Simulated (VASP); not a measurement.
**C: single point with PBE**

The system is C, a slab with vacuum.

```
CELL_PARAMETERS angstrom
2.46523 0.00000 0.00000
-1.23262 2.13496 0.00000
0.00000 0.00000 15.77683
ATOMIC_POSITIONS crystal
C 0.00000 0.00000 0.28526
C 0.66667 0.33333 0.28523
C 0.00000 0.00000 0.50001
C 0.33333 0.66667 0.50001
C 0.00000 0.00000 0.71474
C 0.66667 0.33333 0.71477
```

```json
{
  "Program": "VASP 6.6.1",
  "Task": "single point",
  "Functional": "PBE",
  "Potentials or basis": "VASP PAW PBE potentials, release 64 (C)",
  "Cutoff": "520 eV",
  "k mesh": "15 × 15 × 1",
  "Occupations": "gaussian, width 0.05 eV",
  "Spin": "no spin polarisation"
}
```

```
Largest force : 0.051 eV/Å
```

Forces in eV/Å, atoms in the order of the input:
```
C    0.000  0.000 -0.051
C    0.000  0.000 -0.051
C    0.000  0.000  0.000
C    0.000  0.000  0.000
C    0.000  0.000  0.051
C    0.000  0.000  0.051
```

It took 2.4 min on 1 thread of Intel Xeon 8481C (shared host), peak memory 0.19 GiB.
